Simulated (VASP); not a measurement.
Input of a VASP 6.6.1 run:

Contents of INCAR:

```
SYSTEM = Mg3O
ALGO = Normal
EDIFF = 1E-7
EDIFFG = -0.04
ENCUT = 600
GGA = PE
IBRION = 2
ISIF = 3
ISMEAR = 0
LASPH = .True.
LCHARG = .False.
LREAL = .False.
LWAVE = .False.
NELM = 60
NSW = 90
PREC = Accurate
SIGMA = 0.1
```

Contents of KPOINTS:

```
k-points
0
Gamma
  3 3 4
  0 0 0
```

Contents of POSCAR:

```
Mg3O
1.0
    6.1825844700      0.0000000000      0.0000000000
   -3.0912922400      5.3542752100      0.0000000000
    0.0000000000      0.0000000000      4.8379384300
Mg O
6 2
Direct
    0.1666284800      0.3332569600      0.2500000000
    0.1666284800      0.8333715200      0.2500000000
    0.6667430400      0.8333715200      0.2500000000
    0.8333715200      0.6667430400      0.7500000000
    0.8333715200      0.1666284800      0.7500000000
    0.3332569600      0.1666284800      0.7500000000
    0.3333333300      0.6666666700      0.7500000000
    0.6666666700      0.3333333300      0.2500000000
```

Potentials or basis: VASP PAW PBE potentials, release 64 (Mg, O).

Launch:

```console
$ cat potpaw_PBE.64/Mg/POTCAR potpaw_PBE.64/O/POTCAR > POTCAR
$ mpirun -np 1 vasp_std > vasp.out
```

(1) Estimate the relaxed cell.

(2) Estimate the band gap on the k mesh.

## Answers

(1) a = 7.790 Å, b = 7.790 Å, c = 2.852 Å, α = 90.00°, β = 90.00°, γ = 120.00°.

(2) zero (bands 12 and 13 overlap by 2.39 eV).

Caveat: the k points lie up to 0.55 Å⁻¹ apart in the final cell, too coarse for converged energies and pressures of a metal; a cell axis changed by over 15 % at a fixed basis, so the end point is rough.

The PBE cell relaxation behind this (8 atoms in its input) took 11 min of wall time on one MPI rank of Intel Xeon 6975P-C (Granite Rapids). The host was shared with other jobs.
